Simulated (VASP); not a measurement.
# Rh (Fm-3m) in VASP: single point with LDA

Aim: the single point of Rh with LDA.

Everything below comes from runs of VASP 6.6.1. Logs are shortened: lines on timing, memory, paths and dates and some standing lists are left out, and cuts for length are marked.

### 1 The cell of the first run

Symmetry: Fm-3m, No. 225, cubic system. Conventional cell: a = 3.754 Å, b = 3.754 Å, c = 3.754 Å, α = 90.00°, β = 90.00°, γ = 90.00°. Within 3.5 Å of Rh (site symmetry m-3m) lie 12 Rh at 2.65 Å.

### 2 Single point, LDA

Input file INCAR:

```
SYSTEM = Rh
PREC = Accurate
ENCUT = 500
EDIFF = 1E-6
ISMEAR = 0
SIGMA = 0.1
LREAL = .FALSE.
LASPH = .TRUE.
NELM = 120
ALGO = Normal
ISIF = 2
LWAVE = .FALSE.
LCHARG = .FALSE.
NBANDS = 14
GGA_COMPAT = .FALSE.
```

Input file KPOINTS:

```
Automatic mesh
0
G
  20 20 20
  0 0 0
```

Input file POSCAR:

```
Rh
1.0
    0.0000000000      1.8770355642      1.8770355642
    1.8770355642      0.0000000000      1.8770355642
    1.8770355642      1.8770355642      0.0000000000
Rh
1
Direct
    0.0000000000      0.0000000000      0.0000000000
```

Potentials or basis: VASP PAW LDA potentials, release 64 (Rh_pv).

On the command line:

```sh
> cat potpaw_LDA.64/Rh_pv/POTCAR > POTCAR
> mpirun -np 1 vasp_std > vasp.out
```

OUTCAR:

```text
SYSTEM = Rh
   PREC = Accurate
   ENCUT = 500
   EDIFF = 1E-6
   ISMEAR = 0
   LREAL = .FALSE.
   LASPH = .TRUE.
   NELM = 120
   ISIF = 2

 ion  position               nearest neighbor table
   1  0.000  0.000  0.000-

  LATTYP: Found a face centered cubic cell.
 ALAT       =     3.7540711284

  Lattice vectors:

 A1 = (   0.0000000000,   1.8770355642,   1.8770355642)
 A2 = (   1.8770355642,   0.0000000000,   1.8770355642)
 A3 = (   1.8770355642,   1.8770355642,   0.0000000000)

Analysis of symmetry for initial positions (statically):
=====================================================================
 Subroutine PRICEL returns:
 Original cell was already a primitive cell.

 Routine SETGRP: Setting up the symmetry group for a
 face centered cubic supercell.

 Subroutine GETGRP returns: Found 48 space group operations
 (whereof 48 operations were pure point group operations)
 out of a pool of 48 trial point group operations.

The static configuration has the point symmetry O_h .

Analysis of symmetry for dynamics (positions and initial velocities):
=====================================================================
 Subroutine PRICEL returns:
 Original cell was already a primitive cell.

 Routine SETGRP: Setting up the symmetry group for a
 face centered cubic supercell.

 Subroutine GETGRP returns: Found 48 space group operations
 (whereof 48 operations were pure point group operations)
 out of a pool of 48 trial point group operations.

The dynamic configuration has the point symmetry O_h .

 Subroutine INISYM returns: Found 48 space group operations
 (whereof 48 operations are pure point group operations),
 and found     1 'primitive' translations

----------------------------------------------------------------------------------------

                                     Primitive cell

  volume of cell :      13.2266

  direct lattice vectors                    reciprocal lattice vectors
     0.000000000  1.877035564  1.877035564    -0.266377478  0.266377478  0.266377478
     1.877035564  0.000000000  1.877035564     0.266377478 -0.266377478  0.266377478
     1.877035564  1.877035564  0.000000000     0.266377478  0.266377478 -0.266377478

  length of vectors
     2.654529152  2.654529152  2.654529152     0.461379326  0.461379326  0.461379326

  position of ions in fractional coordinates (direct lattice)
     0.000000000  0.000000000  0.000000000

  ion indices of the primitive-cell ions
   primitive index   ion index
                 1           1

----------------------------------------------------------------------------------------

 KPOINTS: Automatic mesh

Automatic generation of k-mesh.
 Grid dimensions read from file:
 generate k-points for:   20   20   20

 Generating k-lattice:

  Cartesian coordinates                     Fractional coordinates (reciprocal lattice)
    -0.013318874  0.013318874  0.013318874     0.050000000  0.000000000  0.000000000
     0.013318874 -0.013318874  0.013318874     0.000000000  0.050000000  0.000000000
     0.013318874  0.013318874 -0.013318874     0.000000000  0.000000000  0.050000000

  Length of vectors
     0.023068966  0.023068966  0.023068966

  Shift w.r.t. Gamma in fractional coordinates (k-lattice)
     0.000000000  0.000000000  0.000000000

 Subroutine IBZKPT returns following result:
 ===========================================

 Found    256 irreducible k-points:

 Following reciprocal coordinates:
            Coordinates               Weight
  0.000000  0.000000  0.000000      1.000000
  0.050000  0.000000  0.000000      8.000000
  0.100000  0.000000  0.000000      8.000000
  0.150000  0.000000  0.000000      8.000000
  0.200000  0.000000  0.000000      8.000000
  0.250000  0.000000  0.000000      8.000000
[... 16 lines left out ...]
 -0.400000  0.050000  0.000000     24.000000
 -0.350000  0.050000  0.000000     24.000000
 [... further k-points ...]
   k-points           NKPTS =    256   k-points in BZ     NKDIM =    256   number of bands    NBANDS=     14
   number of dos      NEDOS =    301   number of ions     NIONS =      1
   total plane-waves  NPLWV =   8000
   dimension x,y,z NGX =    20 NGY =   20 NGZ =   20
   dimension x,y,z NGXF=    40 NGYF=   40 NGZF=   40
   ions per type =               1
   NGX,Y,Z   is equivalent  to a cutoff of  12.53, 12.53, 12.53 a.u.
   NGXF,Y,Z  is equivalent  to a cutoff of  25.05, 25.05, 25.05 a.u.
 SYSTEM =  Rh
   PREC   = accura    normal or accurate (medium, high low for compatibility)
   ISTART =      0    job   : 0-new  1-cont  2-samecut
   ICHARG =      2    charge: 1-file 2-atom 10-const
   ISPIN  =      1    spin polarized calculation?
   LNONCOLLINEAR =      F non collinear calculations
   LSORBIT =      F    spin-orbit coupling
   LASPH  =      T    aspherical Exc in radial PAW
   ENCUT  =  500.0 eV  36.75 Ry    6.06 a.u.   4.84  4.84  4.84*2*pi/ulx,y,z
   NELM   =    120;   NELMIN=  2; NELMDL= -5     # of ELM steps
   EDIFF  = 0.1E-05   stopping-criterion for ELM
   LREAL  =      F    real-space projection
   EDIFFG = 0.1E-04   stopping-criterion for IOM
   NSW    =      0    number of steps for IOM
   IBRION =     -1    ionic relax: 0-MD 1-quasi-New 2-CG
   NFREE  =      0    steps in history (QN), initial steepest desc. (CG)
   ISIF   =      2    stress and relaxation
   ISYM   =      2    0-nonsym 1-usesym 2-fastsym
   POTIM  = 0.5000    time-step for ionic-motion
   TEBEG  =    0.0;   TEEND  =   0.0 temperature during run
   PSTRESS=    0.0 pullay stress
   NELECT =      15.0000    total number of electrons
   NUPDOWN=      -1.0000    fix difference up-down
   EMIN   =  10.00;   EMAX   =-10.00  energy-range for DOS
   EFERMI =   0.00;   METHOD = LEGACY
   ISMEAR =     0;   SIGMA  =   0.10  broadening in eV -4-tet -1-fermi 0-gaus
   EFERMI_NEDOS =   21; number of points for ismear=-14 and -15
   IALGO  =     38    algorithm
   IMIX   =      4    mixing-type and parameters
     AMIX     =   0.40;   BMIX     =  1.00
     AMIX_MAG =   1.60;   BMIX_MAG =  1.00
  volume/ion in A,a.u.               =      13.23        89.26
  Fermi-wavevector in a.u.,A,eV,Ry     =   1.707220  3.226177 39.655529  2.914599
  Thomas-Fermi vector in A             =   2.786112
   LORBIT       =      0    0 simple, 1 ext, 2 COOP (PROOUT), +10 PAW based schemes
   GGA     = CA    functional components
   LHFCALC =     F    Hartree Fock is set to
   AEXX    =    0.0000 exact exchange contribution
   IVDW    =     0    specifies the selected vdW correction
   LEPSILON=     F    determine dielectric tensor
   LRPA    =     F    only Hartree local field effects (RPA)
 non-spin polarized calculation
 Gauss-broadening in eV      SIGMA  =   0.10
  energy-cutoff  :      500.00
  volume of cell :       13.23
 maximum number of plane-waves:       344
   NGX =  9   NGY =  9   NGZ =  9

 number of electron      15.0000002 magnetization

 Free energy of the ion-electron system (eV)
  ---------------------------------------------------
  ext. energy  EPLUGINS =         0.00000000
  ---------------------------------------------------
  free energy    TOTEN  =        -8.68736313 eV

  energy without entropy =       -8.68191243  energy(sigma->0) =       -8.68463778

 E-fermi :  12.4457     XC(G=0): -14.5995

 val. band max:       12.4349134505   @ k =   0.3000   0.3000   0.0000
 cond. band min:      12.4485069270   @ k =  -0.3500   0.2500   0.0500
 fundamental gap:      0.0135934765
 Fermi energy:        12.4456834249

 k-point     1 :       0.0000    0.0000    0.0000
  band No.  band energies     occupation
      1     -33.7892      2.00000
      2     -33.7892      2.00000
      3     -33.7892      2.00000
      4       4.1240      2.00000
      5       9.1403      2.00000
      6       9.1403      2.00000
      7       9.1403      2.00000
      8      11.4004      2.00000
      9      11.4004      2.00000
     10      28.3502      0.00000
     11      32.6843      0.00000
     12      33.9804      0.00000
     13      33.9804      0.00000
     14      33.9804      0.00000

 k-point     2 :       0.0500    0.0000    0.0000
  band No.  band energies     occupation
      1     -33.8109      2.00000
      2     -33.7921      2.00000
      3     -33.7921      2.00000
      4       4.2294      2.00000
      5       9.0915      2.00000
      6       9.1826      2.00000
      7       9.1826      2.00000
      8      11.3755      2.00000
      9      11.3755      2.00000
     10      28.5105      0.00000
     11      32.6835      0.00000
     12      33.4093      0.00000
     13      34.1394      0.00000
     14      34.1394      0.00000

 k-point     3 :       0.1000    0.0000    0.0000
  band No.  band energies     occupation
      1     -33.8736      2.00000
      2     -33.8004      2.00000
      3     -33.8004      2.00000
      4       4.5340      2.00000
      5       8.9651      2.00000
      6       9.2970      2.00000
      7       9.2970      2.00000
      8      11.3172      2.00000
      9      11.3172      2.00000
     10      28.9533      0.00000
     11      32.1548      0.00000
     12      32.6876      0.00000
     13      34.6048      0.00000
     14      34.6048      0.00000
[... 324 lines left out ...]
 k-point    23 :      -0.4000    0.0500    0.0000
  band No.  band energies     occupation
      1     -34.5805      2.00000
      2     -33.9190      2.00000
      3     -33.8961      2.00000
      4       6.0891      2.00000
      5       9.0911      2.00000
      6       9.1973      2.00000
      7      11.5554      2.00000
      8      12.6493      0.00399
      9      13.5747      0.00000
     10      22.6744      0.00000
     11      28.3604      0.00000
     12      32.6856      0.00000
     13      33.8448      0.00000
     14      34.9004      0.00000

 k-point    24 :      -0.3500    0.0500    0.0000
  band No.  band energies     occupation
      1     -34.5007      2.00000
      2     -33.9101      2.00000
      3     -33.8817      2.00000
      4       6.1741      2.00000
      5       9.2123      2.00000
      6       9.3028      2.00000
      7      10.7137      2.00000
      8      12.2380      1.99668
      9      13.0358      0.00000
     10      24.1564      0.00000
     11      28.8660      0.00000
     12      32.6857      0.00000
     13      34.4944      0.00000
     14      36.0974      0.00000

 [... further k-points ...]
[... 5 lines left out ...]
  --------------------------------------------------------------------------------------
  -------------------------------------------------------------------------------------
  Total        0.0714349      0.0714349      0.0714349     -0.0000000     -0.0000000     -0.0000000
  in kB        8.6531399      8.6531399      8.6531399     -0.0000000     -0.0000000     -0.0000000
  external PRESSURE =       8.6531399 kB  Pullay stress =       0.0000000 kB

 VOLUME and BASIS-vectors are now :
 -----------------------------------------------------------------------------
  energy-cutoff  :      500.00
  volume of cell :       13.23
      direct lattice vectors                 reciprocal lattice vectors
     0.000000000  1.877035564  1.877035564    -0.266377478  0.266377478  0.266377478
     1.877035564  0.000000000  1.877035564     0.266377478 -0.266377478  0.266377478
     1.877035564  1.877035564  0.000000000     0.266377478  0.266377478 -0.266377478

 POSITION                                       TOTAL-FORCE (eV/Angst)
 -----------------------------------------------------------------------------------
      0.00000      0.00000      0.00000        -0.000000     -0.000000     -0.000000
 -----------------------------------------------------------------------------------
    total drift:                                0.000000     -0.000000      0.000000

  FREE ENERGIE OF THE ION-ELECTRON SYSTEM (eV)
  ---------------------------------------------------
  free  energy   TOTEN  =        -8.6873631293 eV

  energy  without entropy=       -8.6819124261  energy(sigma->0) =       -8.68463778
```

Wall time 27 s (1 thread of Intel Xeon 8481C, shared host); peak memory 0.15 GiB.

Results:

| Quantity | Value |
| --- | --- |
| Free energy | -8.6874 eV |
| Pressure | 0.9 GPa |
| Band gap on the k mesh | zero (an odd number of electrons rules out a gap without spin polarisation) |
